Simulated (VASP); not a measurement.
NaB: single point with PBE

Crystal: NaB.

```
Na B
1.0
     5.93497    0.00000    0.00000
     0.00000    3.14647    0.00000
    -1.87865    0.00000    6.75446
Na B
4 4
Direct
  0.71855 0.50000 0.87376
  0.29377 0.50000 0.62922
  0.72356 0.50000 0.26249
  0.25888 0.50000 0.23922
  0.36356 0.00000 0.96751
  0.10021 0.00000 0.83601
  0.64747 0.00000 0.53647
  0.89401 0.00000 0.65533
```

```json
{
  "Program": "VASP 6.6.1",
  "Task": "single point",
  "Functional": "PBE",
  "Potentials or basis": "VASP PAW PBE potentials, release 64 (Na_pv, B)",
  "Cutoff": "520 eV",
  "k mesh": "4 × 6 × 4",
  "Occupations": "gaussian, width 0.1 eV",
  "Spin": "no spin polarisation",
  "Dipole correction": "no",
  "Further INCAR settings": "ALGO = Normal; EDIFF = 1e-06; NBANDS = 30"
}
```

| Item | Value |
| --- | --- |
| Pressure | 6.2 GPa |
| Largest force | 3.014 eV/Å |
| Band gap on the k mesh | zero (band 20 reaches 3.01 eV, above the bottom of band 21 at 1.68 eV) |

Forces in eV/Å, atoms in the order of the input:
```
Na   0.226  0.000 -0.094
Na  -0.266  0.000  0.107
Na  -0.173  0.000  0.299
Na   0.247  0.000 -0.381
B   -0.051  0.000 -0.103
B    1.993  0.000  2.229
B   -2.609  0.000 -1.510
B    0.633  0.000 -0.547
```

Stress tensor (GPa, compression positive):
```
5.93 0.00 2.98
0.00 4.69 0.00
2.98 0.00 7.85
```

Levels at points of the mesh, in eV from the Fermi level:
```tsv
k point	band 16	band 17	band 18	band 19	band 20	band 21	band 22	band 23	band 24	band 25
(0.00, 0.00, 0.00)	-2.70	-2.47	-2.10	-1.97	0.00	1.05	1.35	2.98	4.46	4.61
(0.50, 0.00, 0.00)	-3.51	-2.89	-2.33	-0.58	0.97	1.07	1.08	2.87	3.90	5.04
(0.00, 0.50, 0.00)	-3.69	-1.61	-1.50	-0.98	-0.57	-0.36	0.55	2.67	3.01	3.02
(0.50, 0.50, 0.00)	-3.40	-2.10	-1.96	-1.34	-0.40	0.68	0.89	2.23	3.02	3.11
(0.00, 0.00, 0.50)	-3.67	-2.39	-2.29	-0.45	0.59	1.06	1.33	1.96	2.93	4.02
(0.50, 0.00, 0.50)	-3.97	-2.22	-1.58	-0.78	0.32	1.07	1.76	2.92	2.93	4.46
(0.00, 0.50, 0.50)	-3.58	-1.93	-1.92	-0.91	-0.86	0.58	0.98	2.57	2.64	3.52
(0.50, 0.50, 0.50)	-3.45	-2.11	-1.86	-0.89	-0.40	0.45	0.45	1.90	2.75	3.25
```

It took 2.8 min on 1 thread of AMD EPYC 7R43 64-Core Processor (Zen 3) (shared host), peak memory 0.24 GiB.

Caveat: forces of over 1 eV/Å act on the atoms, so gaps and moduli don't describe the material at rest.
